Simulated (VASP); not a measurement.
Here is a VASP 6.6.1 calculation.

File INCAR:

```
SYSTEM = Hf4O3
PREC = Accurate
ENCUT = 600
EDIFF = 1E-6
ISMEAR = 0
SIGMA = 0.1
LREAL = .FALSE.
LASPH = .TRUE.
NELM = 60
ALGO = Normal
ISIF = 4
LWAVE = .FALSE.
LCHARG = .FALSE.
GGA = PE
IBRION = 2
NSW = 50
EDIFFG = -0.01
```

The input KPOINTS:

```
Automatic mesh
0
G
  6 6 6
  0 0 0
```

Contents of POSCAR:

```
Hf4O3
1.0
    4.8492388959      0.0000000000      0.0000000000
    0.0000000000      4.8492388959      0.0000000000
    0.0000000000      0.0000000000      5.1052722175
Hf O
4 3
Direct
    0.2506257057      0.2506257057      0.2517013754
    0.7493742943      0.7493742943      0.2517013754
    0.7493742943      0.2506257057      0.7482986246
    0.2506257057      0.7493742943      0.7482986246
    0.0000000000      0.0000000000      0.0000000000
    0.0000000000      0.0000000000      0.5000000000
    0.5000000000      0.5000000000      0.0000000000
```

Potentials or basis: VASP PAW PBE potentials, release 64 (Hf_pv, O).

Run with:

```sh
$ cat potpaw_PBE.64/Hf_pv/POTCAR potpaw_PBE.64/O/POTCAR > POTCAR
$ mpirun -np 1 vasp_std > vasp.out
```

(1) Predict the band gap on the k mesh.

Results:

(1) zero (bands 29 and 30 overlap by 0.87 eV).

Caveat: spin-orbit coupling is left out, which moves the levels of the heavy elements.

The PBE cell relaxation behind this (7 atoms in its input) took 18 min of wall time on one MPI rank of Intel Xeon 8259CL. The host was shared with other jobs.
